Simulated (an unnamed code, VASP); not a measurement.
**One calculation of Ga8As7, two programs**

```
Ga As
1.0
     0.00000    5.74538   -5.74538
     5.74538    5.74538    0.00000
     5.74538    0.00000   -5.74538
Ga As
8 7
Direct
  0.47529 0.48614 0.05210
  0.50422 0.00369 0.98796
  0.99301 0.49605 0.99299
  0.99322 0.01778 0.99333
  0.51301 0.51423 0.51339
  0.51185 0.96330 0.51289
  0.05045 0.48694 0.47554
  0.98799 0.00358 0.50434
  0.36729 0.88321 0.36741
  0.88120 0.37706 0.36886
  0.88092 0.87253 0.36910
  0.36881 0.37696 0.88161
  0.36883 0.87195 0.88191
  0.86128 0.38851 0.86150
  0.87675 0.87327 0.87684
```

Change from the starting cell: As vacancy (site d), charge +0, atoms relaxed at the host's cell.

Alike in both runs: functional PBE; k mesh 3 × 3 × 3; occupations gaussian, width 0.02 eV; collinear spin.

The unnamed code relaxed the structure, and its values are those at the end. VASP's run is a single point on that final structure, the one shown.

|  | VASP | unnamed code |
| --- | --- | --- |
| version | VASP 6.6.1 | unnamed code |
| potentials or method | VASP PAW PBE potentials, release 64 (Ga_d, As) | scalar-relativistic, plane waves, PAW |
| plane-wave cutoff (eV) | 520 | 420 |
| valence electrons in the cell | 139 | 209 |

|  | VASP | unnamed code | unnamed code less VASP |
| --- | --- | --- | --- |
| gap on the k mesh at the Fermi level (eV) | none | none | - |
| rms of the force components (eV/Å) | 0.011 | 0.009 | -0.0028 |
| net moment per atom (μB) | 0.00 | 0.00 | 0.000 |

A gap of «none» marks a metal or a gap that the smearing closes. The functional is the same, so the differences come from potentials, cutoffs and numerics. VASP's potentials hold 139 valence electrons a cell and the unnamed code's 209, so a difference there can come from the potentials and not from the codes. The unnamed code's warnings: seeded moment not kept.

Cost of the runs:

- unnamed code: 14 min of wall time on 2 threads of an Intel Xeon Platinum 8488C (Sapphire Rapids), started by `dft run input.yaml --threads 2 --pin off --max-ram 5120MiB --backend cpu --events-out ev --progress --plain --runs-dir out`.

Each run was timed once on a shared host, so it is rough. The unnamed code's time covers its whole relaxation, of 9 steps. The unnamed code was a development build.
